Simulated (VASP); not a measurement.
Input of a VASP 6.6.1 run:

Contents of INCAR:

```
SYSTEM = C
  ALGO = Normal
  EDIFF = 1E-8
  ENCUT = 520
  GGA = PE
  IBRION = 8
  ISIF = 2
  ISMEAR = -1
  KPAR = 4
  LASPH = .True.
  LCHARG = .False.
  LREAL = .False.
  LWAVE = .False.
  NBANDS = 16
  NELM = 100
  NSW = 1
  PREC = Accurate
  SIGMA = 0.15
```

Contents of KPOINTS:

```
k-points
0
Gamma
  18 18 6
  0 0 0
```

File POSCAR:

```
C
1.0
    1.2332794860     -2.1360615852      0.0000000000
    1.2332794860      2.1360615852      0.0000000000
    0.0000000000      0.0000000000      8.7456812960
C
4
Direct
    0.0833322022      0.9166677978      0.7500234453
    0.5833322022      0.4166677978      0.2499765547
    0.9166677978      0.0833322022      0.2499765547
    0.4166677978      0.5833322022      0.7500234453
```

Potentials or basis: VASP PAW PBE potentials, release 64 (C).

Launch:

```sh
$ cat potpaw_PBE.64/C/POTCAR > POTCAR
$ mpirun -np 4 vasp_std > vasp.out
```

(1) What does it give for the highest phonon frequency at Γ?

## Answers

(1) 1555 cm⁻¹.

Caveat: some modes are imaginary.

The PBE phonon run behind this took 10 min of wall time on 4 MPI ranks of Intel Xeon Platinum 8488C (Sapphire Rapids). The host was shared, so the time is rough.
